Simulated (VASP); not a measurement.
# InGaP2 (P-4m2) in VASP: settings compared

InGaP2 is run at these levels: PBE, PBEsol; tasks: single point.

Program: VASP 6.6.1. These are calculated values, not measurements. Logs are shortened: lines on timing, memory, paths and dates and some standing lists are left out, and cuts for length are marked.

### Step 1. The cell of the first run

The structure is tetragonal, space group P-4m2 (No. 115). Conventional cell: a = 4.004 Å, b = 4.004 Å, c = 5.713 Å, α = 90.00°, β = 90.00°, γ = 90.00°. Within 3.2 Å of Ga (site symmetry -4m2) lie 4 P at 2.39 Å. Within 3.2 Å of P (site symmetry 2mm) lie 2 Ga at 2.39 Å and 2 In at 2.53 Å. Within 3.3 Å of In (site symmetry -4m2) lie 4 P at 2.53 Å.

### Step 2. Single point, PBE

The input, INCAR:

```
SYSTEM = InGaP2
PREC = Accurate
ENCUT = 500
EDIFF = 1E-6
ISMEAR = 0
SIGMA = 0.01
LREAL = .FALSE.
LASPH = .TRUE.
NELM = 120
ALGO = Normal
ISIF = 2
LWAVE = .FALSE.
LCHARG = .TRUE.
GGA = PE
LELF = .TRUE.
LVHAR = .TRUE.
NBANDS = 26
GGA_COMPAT = .FALSE.
```

The input, KPOINTS:

```
Automatic mesh
0
G
  6 6 4
  0 0 0
```

The input, POSCAR:

```
InGaP2
1.0
    4.0043302172      0.0000000000      0.0000000000
    0.0000000000      4.0043302172      0.0000000000
    0.0000000000      0.0000000000      5.7125965217
Ga P In
1 2 1
Direct
    0.0000000000      0.0000000000      0.0000000000
    0.0000000000      0.5000000000      0.2286480192
    0.5000000000      0.0000000000      0.7713519808
    0.5000000000      0.5000000000      0.5000000000
```

Potentials or basis: VASP PAW PBE potentials, release 64 (Ga_d, P, In_d).

Launch:

```sh
cat potpaw_PBE.64/Ga_d/POTCAR potpaw_PBE.64/P/POTCAR potpaw_PBE.64/In_d/POTCAR > POTCAR
mpirun -np 1 vasp_std > vasp.out
```

OUTCAR:

```text
SYSTEM = InGaP2
   PREC = Accurate
   ENCUT = 500
   EDIFF = 1E-6
   ISMEAR = 0
   LREAL = .FALSE.
   LASPH = .TRUE.
   NELM = 120
   ISIF = 2
   GGA = PE

 ion  position               nearest neighbor table
   1  0.000  0.000  0.000-   2 2.39   3 2.39   2 2.39   3 2.39
   2  0.000  0.500  0.229-   1 2.39   1 2.39   4 2.53   4 2.53
   3  0.500  0.000  0.771-   1 2.39   1 2.39   4 2.53   4 2.53
   4  0.500  0.500  0.500-   2 2.53   3 2.53   3 2.53   2 2.53

  LATTYP: Found a simple tetragonal cell.
 ALAT       =     4.0043302172
 C/A-ratio  =     1.4266047533

  Lattice vectors:

 A1 = (   4.0043302172,   0.0000000000,   0.0000000000)
 A2 = (   0.0000000000,   4.0043302172,   0.0000000000)
 A3 = (   0.0000000000,   0.0000000000,   5.7125965217)

Analysis of symmetry for initial positions (statically):
=====================================================================
 Subroutine PRICEL returns:
 Original cell was already a primitive cell.

 Routine SETGRP: Setting up the symmetry group for a
 simple tetragonal supercell.

 Subroutine GETGRP returns: Found  8 space group operations
 (whereof  8 operations were pure point group operations)
 out of a pool of 16 trial point group operations.

The static configuration has the point symmetry D_2d.

Analysis of symmetry for dynamics (positions and initial velocities):
=====================================================================
 Subroutine PRICEL returns:
 Original cell was already a primitive cell.

 Routine SETGRP: Setting up the symmetry group for a
 simple tetragonal supercell.

 Subroutine GETGRP returns: Found  8 space group operations
 (whereof  8 operations were pure point group operations)
 out of a pool of 16 trial point group operations.

The dynamic configuration has the point symmetry D_2d.

 Subroutine INISYM returns: Found  8 space group operations
 (whereof  8 operations are pure point group operations),
 and found     1 'primitive' translations

----------------------------------------------------------------------------------------

                                     Primitive cell

  volume of cell :      91.5995

  direct lattice vectors                    reciprocal lattice vectors
     4.004330217  0.000000000  0.000000000     0.249729654  0.000000000  0.000000000
     0.000000000  4.004330217  0.000000000     0.000000000  0.249729654  0.000000000
     0.000000000  0.000000000  5.712596522     0.000000000  0.000000000  0.175051747
[... 88 lines left out ...]
   EDIFF  = 0.1E-05   stopping-criterion for ELM
   LREAL  =      F    real-space projection
   EDIFFG = 0.1E-04   stopping-criterion for IOM
   NSW    =      0    number of steps for IOM
   IBRION =     -1    ionic relax: 0-MD 1-quasi-New 2-CG
   NFREE  =      0    steps in history (QN), initial steepest desc. (CG)
   ISIF   =      2    stress and relaxation
   ISYM   =      2    0-nonsym 1-usesym 2-fastsym
   POTIM  = 0.5000    time-step for ionic-motion
   TEBEG  =    0.0;   TEEND  =   0.0 temperature during run
   PSTRESS=    0.0 pullay stress
   NELECT =      36.0000    total number of electrons
   NUPDOWN=      -1.0000    fix difference up-down
   EMIN   =  10.00;   EMAX   =-10.00  energy-range for DOS
   EFERMI =   0.00;   METHOD = LEGACY
   ISMEAR =     0;   SIGMA  =   0.01  broadening in eV -4-tet -1-fermi 0-gaus
   EFERMI_NEDOS =   21; number of points for ismear=-14 and -15
   IALGO  =     38    algorithm
   IMIX   =      4    mixing-type and parameters
     AMIX     =   0.40;   BMIX     =  1.00
     AMIX_MAG =   1.60;   BMIX_MAG =  1.00
  volume/ion in A,a.u.               =      22.90       154.54
  Fermi-wavevector in a.u.,A,eV,Ry     =   1.199162  2.266088 19.565038  1.437990
  Thomas-Fermi vector in A             =   2.335032
   LORBIT       =      0    0 simple, 1 ext, 2 COOP (PROOUT), +10 PAW based schemes
   GGA     = PE    functional components
   LHFCALC =     F    Hartree Fock is set to
   AEXX    =    0.0000 exact exchange contribution
   IVDW    =     0    specifies the selected vdW correction
   LEPSILON=     F    determine dielectric tensor
   LRPA    =     F    only Hartree local field effects (RPA)
 non-spin polarized calculation
 Gauss-broadening in eV      SIGMA  =   0.01
  energy-cutoff  :      500.00
  volume of cell :       91.60
 maximum number of plane-waves:      2357
 NGX is ok and might be reduce to    30
   NGX = 15   NGY = 15   NGZ = 21

 number of electron      36.0000000 magnetization

 Free energy of the ion-electron system (eV)
  ---------------------------------------------------
  ext. energy  EPLUGINS =         0.00000000
  ---------------------------------------------------
  free energy    TOTEN  =       -17.40955861 eV

  energy without entropy =      -17.40955861  energy(sigma->0) =      -17.40955861

 E-fermi :   4.9929     XC(G=0):  -9.5009

 val. band max:        4.9232151938   @ k =   0.0000   0.0000   0.0000
 cond. band min:       5.8416971911   @ k =   0.0000   0.0000   0.0000
 fundamental gap:      0.9184819973
 Fermi energy:         4.9928607900

 k-point     1 :       0.0000    0.0000    0.0000
  band No.  band energies     occupation
      1      -9.7755      2.00000
      2      -9.6986      2.00000
      3      -9.6986      2.00000
      4      -9.6585      2.00000
      5      -9.6128      2.00000
      6      -9.3835      2.00000
[... 685 lines left out ...]
     25      12.3758      0.00000
     26      12.6927      0.00000

 [... further k-points ...]

------------------------ aborting loop because EDIFF is reached ----------------------------------------

  FORCE on cell =-STRESS in cart. coord.  units (eV):
  Direction    XX          YY          ZZ          XY          YZ          ZX
  --------------------------------------------------------------------------------------
  -------------------------------------------------------------------------------------
  Total        1.1292071      1.1292071      1.0909679      0.0000000      0.0000000     -0.0000000
  in kB       19.7510805     19.7510805     19.0822348      0.0000000      0.0000000     -0.0000000
  external PRESSURE =      19.5281320 kB  Pullay stress =       0.0000000 kB

 VOLUME and BASIS-vectors are now :
 -----------------------------------------------------------------------------
  energy-cutoff  :      500.00
  volume of cell :       91.60
      direct lattice vectors                 reciprocal lattice vectors
     4.004330217  0.000000000  0.000000000     0.249729654  0.000000000  0.000000000
     0.000000000  4.004330217  0.000000000     0.000000000  0.249729654  0.000000000
     0.000000000  0.000000000  5.712596522     0.000000000  0.000000000  0.175051747

 POSITION                                       TOTAL-FORCE (eV/Angst)
 -----------------------------------------------------------------------------------
      0.00000      0.00000      0.00000        -0.000000     -0.000000      0.000000
      0.00000      2.00217      1.30617        -0.000000      0.000000      0.013897
      2.00217      0.00000      4.40642         0.000000      0.000000     -0.013897
      2.00217      2.00217      2.85630        -0.000000     -0.000000      0.000000
 -----------------------------------------------------------------------------------
    total drift:                               -0.000000      0.000000      0.000000

  FREE ENERGIE OF THE ION-ELECTRON SYSTEM (eV)
  ---------------------------------------------------
  free  energy   TOTEN  =       -17.4095586075 eV

  energy  without entropy=      -17.4095586075  energy(sigma->0) =      -17.40955861
```

OSZICAR:

```text
N       E                     dE             d eps       ncg     rms          rms(c)
DAV:   1     0.266422086718E+03    0.26642E+03   -0.16887E+04  1616   0.176E+03
DAV:   2     0.123845228635E+02   -0.25404E+03   -0.24467E+03  1640   0.404E+02
DAV:   3    -0.170018533136E+02   -0.29386E+02   -0.29071E+02  1976   0.131E+02
DAV:   4    -0.180636353791E+02   -0.10618E+01   -0.10589E+01  1856   0.258E+01
DAV:   5    -0.181062357831E+02   -0.42600E-01   -0.42580E-01  2304   0.498E+00    0.726E+00
DAV:   6    -0.174554478591E+02    0.65079E+00   -0.11492E+00  2186   0.145E+01    0.432E+00
DAV:   7    -0.174100924648E+02    0.45355E-01   -0.51014E-01  2436   0.413E+00    0.164E+00
DAV:   8    -0.174089659078E+02    0.11266E-02   -0.64929E-02  2148   0.291E+00    0.584E-01
DAV:   9    -0.174094055983E+02   -0.43969E-03   -0.10942E-02  2228   0.171E+00    0.212E-01
DAV:  10    -0.174093995149E+02    0.60834E-05   -0.15017E-03  2088   0.455E-01    0.121E-01
DAV:  11    -0.174095616995E+02   -0.16218E-03   -0.61771E-04  2020   0.188E-01    0.108E-01
DAV:  12    -0.174095559166E+02    0.57829E-05   -0.63031E-05  1734   0.669E-02    0.448E-02
DAV:  13    -0.174095572380E+02   -0.13214E-05   -0.52710E-06  1830   0.129E-02    0.314E-02
DAV:  14    -0.174095585912E+02   -0.13533E-05   -0.21404E-06  1402   0.138E-02    0.139E-02
DAV:  15    -0.174095586075E+02   -0.16295E-07   -0.33625E-07  1004   0.884E-03
   1 F= -.17409559E+02 E0= -.17409559E+02  d E =-.673906E-25
```

stdout:

```text
POSCAR found type information on POSCAR GaP In
 POSCAR found :  3 types and       4 ions
 scaLAPACK will be used
 LDA part: xc-table for (Slater+PW92), standard interpolation
 POSCAR, INCAR and KPOINTS ok, starting setup
 FFT: planning ... GRIDC
 FFT: planning ... GRID_SOFT
 FFT: planning ... GRID
 WAVECAR not read
 entering main loop
```

It took 69 s on 1 thread of Intel Xeon 8481C, shared host; peak memory 0.23 GiB.

Results:

| Item | Value |
| --- | --- |
| Free energy | -17.4096 eV |
| Pressure | 2.0 GPa |
| Largest force | 0.014 eV/Å |
| Band gap on the k mesh | 0.92 eV |

Forces in eV/Å, atoms in the order of the input:
```
Ga   0.000  0.000  0.000
P    0.000  0.000  0.014
P    0.000  0.000 -0.014
In   0.000  0.000  0.000
```

Levels at points of the mesh, in eV from the valence-band top:
```
           k point  band 15  band 16  band 17  band 18  band 19  band 20  band 21  band 22
(0.00, 0.00, 0.00)    -2.56    -0.19     0.00     0.00     0.92     1.76     2.08     3.97
(0.50, 0.00, 0.00)    -3.26    -2.98    -1.47    -0.82     2.44     3.60     4.89     5.23
(0.50, 0.50, 0.00)    -2.69    -2.51    -2.51    -2.31     1.67     1.67     1.80     2.19
(0.00, 0.00, 0.50)    -1.93    -1.93    -1.19    -1.19     2.11     2.18     3.30     3.69
(0.50, 0.00, 0.50)    -1.44    -1.11    -1.07    -0.72     1.19     1.69     4.33     4.71
(0.50, 0.50, 0.50)    -3.31    -3.20    -3.15    -3.15     4.41     4.43     4.43     4.52
```

Caveat: spin-orbit coupling is left out, which moves the levels of the heavy elements.

### Step 3. Single point, PBEsol

The input, INCAR:

```
PREC     = Accurate       # precision mode
ENCUT    = 500            # plane-wave cutoff, eV
EDIFF    = 1E-6           # SCF threshold, eV
ISMEAR   = 0              # smearing method
SIGMA    = 0.01           # smearing width, eV
LREAL    = F              # projectors in reciprocal space
LASPH    = T              # aspherical terms in the spheres
NELM     = 120            # most SCF steps
ALGO     = Normal         # electronic algorithm
ISIF     = 2              # what is computed and relaxed
LWAVE    = F              # write WAVECAR
LCHARG   = T              # write CHGCAR
GGA      = PS             # functional
LELF     = T              # ELF
LVHAR    = T            
NBANDS   = 26             # bands
GGA_COMPAT= F
```

The input, KPOINTS:

```
regular mesh
0
Gamma
  2 2 2
```

POSCAR is that of step 2.

Potentials or basis: VASP PAW PBE potentials, release 64 (Ga_d, P, In_d).

Launch:

```sh
cat potpaw_PBE.64/Ga_d/POTCAR potpaw_PBE.64/P/POTCAR potpaw_PBE.64/In_d/POTCAR > POTCAR
mpirun -np 1 vasp_std > vasp.out
```

Run time: 13 s. Hardware: 1 thread of Intel Xeon 8481C, shared host; peak memory 0.19 GiB.

Results (log left out):

```
Free energy            : -17.4626 eV
Pressure               : 0.8 GPa
Largest force          : 0.317 eV/Å
Band gap on the k mesh : 0.78 eV
```

Forces on the atoms (eV/Å):
```
Ga   0.000  0.000  0.000
P    0.000  0.000 -0.317
P    0.000  0.000  0.317
In   0.000  0.000  0.000
```

Stress tensor (GPa, compression positive):
```
 2.72  0.00  0.00
 0.00  2.72  0.00
 0.00  0.00 -3.04
```

Levels at points of the mesh, in eV from the valence-band top:
```csv
k point,band 14,band 15,band 16,band 17,band 18,band 19,band 20,band 21,band 22,band 23
"(0.00, 0.00, 0.00)",-2.62,-2.62,-0.23,0.00,0.00,0.78,1.51,1.89,3.77,3.77
"(0.50, 0.00, 0.00)",-4.97,-3.38,-3.13,-1.50,-0.86,2.30,3.41,4.76,5.03,5.25
"(0.50, 0.50, 0.00)",-5.91,-2.76,-2.62,-2.62,-2.39,1.41,1.41,1.62,1.96,9.60
"(0.00, 0.00, 0.50)",-3.69,-1.96,-1.96,-1.27,-1.27,1.95,1.96,3.09,3.51,6.12
"(0.50, 0.00, 0.50)",-6.17,-1.46,-1.17,-1.13,-0.76,1.01,1.51,4.14,4.54,4.61
"(0.50, 0.50, 0.50)",-5.64,-3.40,-3.30,-3.30,-3.30,4.25,4.25,4.32,4.44,5.40
```

Caveat: the k points lie up to 0.78 Å⁻¹ apart; semilocal functionals underestimate gaps, and a narrow one can read as zero; the PAW data sets were made with another functional, which shifts forces and pressure a little; spin-orbit coupling is left out, which moves the levels of the heavy elements.

(Part 1 of 2 ends here.)
